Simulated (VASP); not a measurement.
A run of VASP 6.6.1:

Contents of INCAR:

```
SYSTEM = CoH4
  ALGO = Normal
  EDIFF = 1E-6
  ENCUT = 600
  GGA = PE
  GGA_COMPAT = .False.
  ISIF = 2
  ISMEAR = 0
  LASPH = .True.
  LCHARG = .False.
  LREAL = .False.
  LWAVE = .False.
  NBANDS = 24
  NELM = 120
  PREC = Accurate
  SIGMA = 0.2
```

KPOINTS

```
k-points
0
Gamma
  8 8 2
  0 0 0
```

POSCAR

```
CoH4
1.0
    2.5502397729      0.0000000000      0.0000000000
    0.0000000000      2.5502397729      0.0000000000
    0.0000000000      0.0000000000     10.7848092435
Co H
2 8
Direct
    1.0000000000      0.0000000000      0.0000000000
    1.0000000000      0.0000000000      0.5000000000
    0.5000000000      0.0000000000      0.4065241004
    0.5000000000      0.0000000000      0.9065241004
    0.0000000000      0.5000000000      0.0934758996
    0.0000000000      0.5000000000      0.5934758996
    0.0000000000      0.5000000000      0.4065241004
    0.0000000000      0.5000000000      0.9065241004
    0.5000000000      0.0000000000      0.0934758996
    0.5000000000      0.0000000000      0.5934758996
```

Potentials or basis: VASP PAW PBE potentials, release 64 (Co, H).

Command:

```sh
$ cat potpaw_PBE.64/Co/POTCAR potpaw_PBE.64/H/POTCAR > POTCAR
$ mpirun -np 1 vasp_std > vasp.out
```

Hardware: 1 thread of Intel(R) Xeon(R) Processor (Emerald Rapids), on a shared host.

Task: Estimate the wall time of this run.

Result: Wall time 71 s on 1 thread of Intel(R) Xeon(R) Processor (Emerald Rapids), with other jobs on the host, peak memory 0.21 GiB. Counts: scf iterations 15, k points 30.
